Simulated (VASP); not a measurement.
# AgPt4 in VASP: single point with PBE

Aim: the single point of AgPt4 with PBE.

All numbers are computed with VASP 6.6.1; they aren't measurements. Logs are shortened: lines on timing, memory, paths and dates and some standing lists are left out, and cuts for length are marked.

### Step 1. The cell of the first run

The cell holds a slab with vacuum, 5 atoms: a = 2.807 Å, b = 2.807 Å, c = 25.876 Å, α = 90.00°, β = 90.00°, γ = 120.00°.

### Step 2. Single point, PBE

Input file INCAR:

```
  ALGO = Normal
  DIPOL = 0.5 0.5 0.509
  EDIFF = 1E-6
  ENCUT = 400
  GGA = PE
  GGA_COMPAT = F
  IDIPOL = 3
  ISIF = 2
  ISMEAR = 0
  LASPH = T
  LCHARG = F
  LDIPOL = T
  LREAL = F
  LWAVE = F
  NBANDS = 34
  NELM = 120
  NELMDL = -8
  PREC = Accurate
  SIGMA = 0.1
```

Input file KPOINTS:

```
k-points
0
Gamma
  12 12 1
```

Input file POSCAR:

```
AgPt4
1.0
    2.8072945027      0.0000000000      0.0000000000
   -1.4036472513      2.4311883552      0.0000000000
    0.0000000000      0.0000000000     25.8764390892
Pt Ag
4 1
Direct
    0.6666666667      0.3333333333      0.3284841462
    0.3333333333      0.6666666667      0.4170645863
    0.0000000000      0.0000000000      0.5050733818
    0.6666666667      0.3333333333      0.5945115961
    0.6666666667      0.3333333333      0.7013245181
```

Potentials or basis: VASP PAW PBE potentials, release 64 (Pt, Ag).

Launch:

```sh
$ cat potpaw_PBE.64/Pt/POTCAR potpaw_PBE.64/Ag/POTCAR > POTCAR
$ mpirun -np 1 vasp_std > vasp.out
```

OUTCAR:

```text
EDIFF = 1E-6
   ENCUT = 400
   GGA = PE
   ISIF = 2
   ISMEAR = 0
   LASPH = T
   LREAL = F
   NELM = 120
   NELMDL = -8
   PREC = Accurate

 ion  position               nearest neighbor table
   1  0.667  0.333  0.328-   2 2.81   2 2.81   2 2.81
   2  0.333  0.667  0.417-   3 2.80   3 2.80   3 2.80   1 2.81   1 2.81   1 2.81
   3  0.000  0.000  0.505-   2 2.80   2 2.80   2 2.80   4 2.83   4 2.83   4 2.83
   4  0.667  0.333  0.595-   5 2.76   3 2.83   3 2.83   3 2.83
   5  0.667  0.333  0.701-   4 2.76

  LATTYP: Found a hexagonal cell.
 ALAT       =     2.8072945027
 C/A-ratio  =     9.2175719592

  Lattice vectors:

 A1 = (   2.8072945027,   0.0000000000,   0.0000000000)
 A2 = (  -1.4036472513,   2.4311883552,   0.0000000000)
 A3 = (   0.0000000000,   0.0000000000,  25.8764390892)

Analysis of symmetry for initial positions (statically):
=====================================================================
 Subroutine PRICEL returns:
 Original cell was already a primitive cell.

 Routine SETGRP: Setting up the symmetry group for a
 hexagonal supercell.

 Subroutine GETGRP returns: Found  6 space group operations
 (whereof  6 operations were pure point group operations)
 out of a pool of 24 trial point group operations.

The static configuration has the point symmetry C_3v.

Analysis of symmetry for dynamics (positions and initial velocities):
=====================================================================
 Subroutine PRICEL returns:
 Original cell was already a primitive cell.

 Routine SETGRP: Setting up the symmetry group for a
 hexagonal supercell.

 Subroutine GETGRP returns: Found  6 space group operations
 (whereof  6 operations were pure point group operations)
 out of a pool of 24 trial point group operations.

The dynamic configuration has the point symmetry C_3v.

 Subroutine INISYM returns: Found  6 space group operations
 (whereof  6 operations are pure point group operations),
 and found     1 'primitive' translations

----------------------------------------------------------------------------------------

                                     Primitive cell

  volume of cell :     176.6083

  direct lattice vectors                    reciprocal lattice vectors
     2.807294503  0.000000000  0.000000000     0.356214853  0.205660742  0.000000000
    -1.403647251  2.431188355  0.000000000     0.000000000  0.411321483  0.000000000
     0.000000000  0.000000000 25.876439089     0.000000000  0.000000000  0.038645194

  length of vectors
     2.807294503  2.807294503 25.876439089     0.411321483  0.411321483  0.038645194

  position of ions in fractional coordinates (direct lattice)
     0.666666667  0.333333333  0.328484146
     0.333333333  0.666666667  0.417064586
     0.000000000  0.000000000  0.505073382
     0.666666667  0.333333333  0.594511596
     0.666666667  0.333333333  0.701324518

  ion indices of the primitive-cell ions
   primitive index   ion index
                 1           1
                 2           2
                 3           3
                 4           4
                 5           5

----------------------------------------------------------------------------------------

 KPOINTS: k-points

Automatic generation of k-mesh.
 Grid dimensions read from file:
 generate k-points for:   12   12    1

 Generating k-lattice:

  Cartesian coordinates                     Fractional coordinates (reciprocal lattice)
     0.029684571  0.017138395  0.000000000     0.083333333  0.000000000  0.000000000
     0.000000000  0.034276790  0.000000000     0.000000000  0.083333333  0.000000000
     0.000000000  0.000000000  0.038645194     0.000000000  0.000000000  1.000000000

  Length of vectors
     0.034276790  0.034276790  0.038645194

  Shift w.r.t. Gamma in fractional coordinates (k-lattice)
     0.000000000  0.000000000  0.000000000

 Subroutine IBZKPT returns following result:
 ===========================================

 Found     19 irreducible k-points:

 Following reciprocal coordinates:
            Coordinates               Weight
  0.000000  0.000000  0.000000      1.000000
  0.083333 -0.000000  0.000000      6.000000
  0.166667 -0.000000  0.000000      6.000000
  0.250000 -0.000000  0.000000      6.000000
  0.333333 -0.000000  0.000000      6.000000
  0.416667 -0.000000  0.000000      6.000000
[... 11 lines left out ...]
  0.333333  0.250000  0.000000     12.000000
  0.333333  0.333333  0.000000      2.000000
   k-points           NKPTS =     19   k-points in BZ     NKDIM =     19   number of bands    NBANDS=     34
   number of dos      NEDOS =    301   number of ions     NIONS =      5
   total plane-waves  NPLWV =  58320
   dimension x,y,z NGX =    18 NGY =   18 NGZ =  180
   dimension x,y,z NGXF=    36 NGYF=   36 NGZF=  360
   ions per type =               4   1
   NGX,Y,Z   is equivalent  to a cutoff of  10.66, 10.66, 11.56 a.u.
   NGXF,Y,Z  is equivalent  to a cutoff of  21.32, 21.32, 23.13 a.u.
 SYSTEM =  unknown system
   PREC   = accura    normal or accurate (medium, high low for compatibility)
   ISTART =      0    job   : 0-new  1-cont  2-samecut
   ICHARG =      2    charge: 1-file 2-atom 10-const
   ISPIN  =      1    spin polarized calculation?
   LNONCOLLINEAR =      F non collinear calculations
   LSORBIT =      F    spin-orbit coupling
   LASPH  =      T    aspherical Exc in radial PAW
   ENCUT  =  400.0 eV  29.40 Ry    5.42 a.u.   4.58  4.58 42.20*2*pi/ulx,y,z
   NELM   =    120;   NELMIN=  2; NELMDL= -8     # of ELM steps
   EDIFF  = 0.1E-05   stopping-criterion for ELM
   LREAL  =      F    real-space projection
   EDIFFG = 0.1E-04   stopping-criterion for IOM
   NSW    =      0    number of steps for IOM
   IBRION =     -1    ionic relax: 0-MD 1-quasi-New 2-CG
   NFREE  =      0    steps in history (QN), initial steepest desc. (CG)
   ISIF   =      2    stress and relaxation
   ISYM   =      2    0-nonsym 1-usesym 2-fastsym
   POTIM  = 0.5000    time-step for ionic-motion
   TEBEG  =    0.0;   TEEND  =   0.0 temperature during run
   PSTRESS=    0.0 pullay stress
   NELECT =      51.0000    total number of electrons
   NUPDOWN=      -1.0000    fix difference up-down
   EMIN   =  10.00;   EMAX   =-10.00  energy-range for DOS
   EFERMI =   0.00;   METHOD = LEGACY
   ISMEAR =     0;   SIGMA  =   0.10  broadening in eV -4-tet -1-fermi 0-gaus
   EFERMI_NEDOS =   21; number of points for ismear=-14 and -15
   IALGO  =     38    algorithm
   IMIX   =      4    mixing-type and parameters
     AMIX     =   0.40;   BMIX     =  1.00
     AMIX_MAG =   1.60;   BMIX_MAG =  1.00
  volume/ion in A,a.u.               =      35.32       238.36
  Fermi-wavevector in a.u.,A,eV,Ry     =   1.082085  2.044843 15.931156  1.170907
  Thomas-Fermi vector in A             =   2.218117
   LORBIT       =      0    0 simple, 1 ext, 2 COOP (PROOUT), +10 PAW based schemes
   GGA     = PE    functional components
   LHFCALC =     F    Hartree Fock is set to
   AEXX    =    0.0000 exact exchange contribution
   IVDW    =     0    specifies the selected vdW correction
   LEPSILON=     F    determine dielectric tensor
   LRPA    =     F    only Hartree local field effects (RPA)
 non-spin polarized calculation
 Gauss-broadening in eV      SIGMA  =   0.10
  energy-cutoff  :      400.00
  volume of cell :      176.61
 maximum number of plane-waves:      3252
   NGX =  9   NGY =  9   NGZ = 85

 dipolmoment           0.000000      0.000000      0.146010 electrons x Angstroem

 number of electron      50.9999985 magnetization

 dipolmoment           0.000000      0.000000     -0.038558 electrons x Angstroem

 Free energy of the ion-electron system (eV)
  ---------------------------------------------------
  ext. energy  EPLUGINS =         0.00000000
  ---------------------------------------------------
  free energy    TOTEN  =       -25.87144908 eV

  energy without entropy =      -25.83021178  energy(sigma->0) =      -25.85083043

 E-fermi :   1.6212     XC(G=0):  -6.6328

 val. band max:        1.6126284840   @ k =   0.3333   0.1667   0.0000
 cond. band min:       1.6297330164   @ k =   0.1667  -0.0000   0.0000
 fundamental gap:      0.0171045324
 Fermi energy:         1.6212437065

 k-point     1 :       0.0000    0.0000    0.0000
  band No.  band energies     occupation
      1      -7.6535      2.00000
      2      -6.4113      2.00000
      3      -5.3484      2.00000
      4      -5.1317      2.00000
      5      -4.2396      2.00000
      6      -2.8651      2.00000
[... 26 lines left out ...]
     33       7.0086      0.00000
     34       7.1514      0.00000

 k-point     2 :       0.0833   -0.0000    0.0000
  band No.  band energies     occupation
      1      -7.4186      2.00000
      2      -6.1818      2.00000
      3      -5.1159      2.00000
      4      -4.9098      2.00000
      5      -4.0575      2.00000
      6      -2.8389      2.00000
[... 26 lines left out ...]
     33       7.1812      0.00000
     34       7.3013      0.00000

 k-point     3 :       0.1667   -0.0000    0.0000
  band No.  band energies     occupation
      1      -6.7608      2.00000
      2      -5.5656      2.00000
      3      -4.5195      2.00000
      4      -4.3300      2.00000
      5      -3.6470      2.00000
      6      -2.8773      2.00000
[... 26 lines left out ...]
     33       7.6401      0.00000
     34       7.7992      0.00000
[... 519 lines left out ...]
 k-point    18 :       0.3333    0.2500    0.0000
  band No.  band energies     occupation
      1      -3.8860      2.00000
      2      -3.8071      2.00000
      3      -3.3910      2.00000
      4      -3.1875      2.00000
      5      -3.0787      2.00000
      6      -3.0286      2.00000
[... 26 lines left out ...]
     33       8.6381      0.00000
     34       8.8785      0.00000

 k-point    19 :       0.3333    0.3333    0.0000
  band No.  band energies     occupation
      1      -3.5578      2.00000
      2      -3.5530      2.00000
      3      -3.5048      2.00000
      4      -2.9924      2.00000
      5      -2.9394      2.00000
      6      -2.8305      2.00000
[... 26 lines left out ...]
     33       8.5541      0.00000
     34       8.6302      0.00000

------------------------ aborting loop because EDIFF is reached ----------------------------------------

 vacuum level on the upper side and lower side of the slab       (xc-potential included)        -0.663         0.322

  FORCE on cell =-STRESS in cart. coord.  units (eV):
  Direction    XX          YY          ZZ          XY          YZ          ZX
  --------------------------------------------------------------------------------------
  -------------------------------------------------------------------------------------
  Total       -3.7633194     -3.7633194     -0.0025095     -0.0000000      0.0000000      0.0000000
  in kB      -34.1405541    -34.1405541     -0.0227656     -0.0000000      0.0000000      0.0000000
  external PRESSURE =     -22.7679580 kB  Pullay stress =       0.0000000 kB

 VOLUME and BASIS-vectors are now :
 -----------------------------------------------------------------------------
  energy-cutoff  :      400.00
  volume of cell :      176.61
      direct lattice vectors                 reciprocal lattice vectors
     2.807294503  0.000000000  0.000000000     0.356214853  0.205660742  0.000000000
    -1.403647251  2.431188355  0.000000000     0.000000000  0.411321483  0.000000000
     0.000000000  0.000000000 25.876439089     0.000000000  0.000000000  0.038645194

 POSITION                                       TOTAL-FORCE (eV/Angst)
 -----------------------------------------------------------------------------------
      1.40365      0.81040      8.50000        -0.000000      0.000000     -0.056204
     -0.00000      1.62079     10.79215        -0.000000      0.000000      0.069141
      0.00000      0.00000     13.06950         0.000000     -0.000000      0.002761
      1.40365      0.81040     15.38384         0.000000     -0.000000     -0.028228
      1.40365      0.81040     18.14778        -0.000000     -0.000000      0.012531
 -----------------------------------------------------------------------------------
    total drift:                               -0.000000      0.000000      0.000476

  FREE ENERGIE OF THE ION-ELECTRON SYSTEM (eV)
  ---------------------------------------------------
  free  energy   TOTEN  =       -25.8714490836 eV

  energy  without entropy=      -25.8302117771  energy(sigma->0) =      -25.85083043

 vacuum level on the upper side and lower side of the slab         6.201         7.210
```

Wall time 5.7 min (1 thread of Intel Xeon (Emerald Rapids), shared host); peak memory 0.26 GiB.

Results:

```
Free energy            : -25.8714 eV
Largest force          : 0.069 eV/Å
Band gap on the k mesh : zero (an odd number of electrons rules out a gap without spin polarisation)
```

Forces in eV/Å, atoms in the order of the input:
```
Pt   0.000  0.000 -0.056
Pt   0.000  0.000  0.069
Pt   0.000  0.000  0.003
Pt   0.000  0.000 -0.028
Ag   0.000  0.000  0.013
```

Caveat: spin-orbit coupling is left out, which moves the levels of the heavy elements.
